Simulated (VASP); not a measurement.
Runs of VASP 6.6.1 on BeTe. The structure is that of space group F-43m (No. 216), or close to it. The cells are those of the table. 

```csv
level,cell,k mesh,smearing,gap on the mesh (eV),pressure (GPa)
PBE,"a = 3.999 Å, angles 59.7°, 2 atoms",4 × 4 × 4,gaussian 0.01 eV,1.96,1.2
r2SCAN,"a = 4.020 Å, angles 60.0°, 2 atoms",8 × 8 × 8,gaussian 0.01 eV,2.40,-0.7
r2SCAN,"a = 3.960 Å, angles 60.0°, 2 atoms",8 × 8 × 8,gaussian 0.01 eV,2.29,2.1
PBE,"a = 3.960 Å, angles 60.0°, 2 atoms",8 × 8 × 8,fermi-dirac 0.02 eV,1.93,2.2
PBE,"a = 4.020 Å, angles 60.0°, 2 atoms",4 × 4 × 4,gaussian 0.01 eV,2.03,-0.1
PBE,"a = 4.000 Å, angles 60.0°, 2 atoms",4 × 4 × 4,gaussian 0.01 eV,2.00,0.8
PBE,"a = 3.960 Å, angles 60.0°, 2 atoms",4 × 4 × 4,gaussian 0.01 eV,1.92,2.7
PBE,"a = 4.020 Å, angles 60.0°, 2 atoms",8 × 8 × 8,fermi-dirac 0.02 eV,(b),(a)
```

Alike in all rows: task single point; potentials or basis VASP PAW PBE potentials, release 64 (Be, Te); no spin polarisation; cutoff (eV) 520.

Problem. Estimate the missing entries.

Solution. (a) -0.5; (b) 2.04.

Caveats: some runs use coarse meshes; spin-orbit coupling is left out, which moves the levels of the heavy elements; the PAW data sets were made with another functional, which shifts forces and pressure a little (some runs).

A k mesh can miss the band edges, and the runs leave out spin-orbit coupling on Te.

Wall-clock times with 2 atoms in the input: PBE single point (6 runs), 4 to 12 s each; r2SCAN single point (2 runs), 32 to 35 s each. They ran on one MPI rank of Intel Xeon 6975P-C (Granite Rapids). Launch command: `mpirun -np 1 vasp_std > vasp.out`. This isn't a like-for-like benchmark. The hosts were shared with other jobs, which can slow a run.
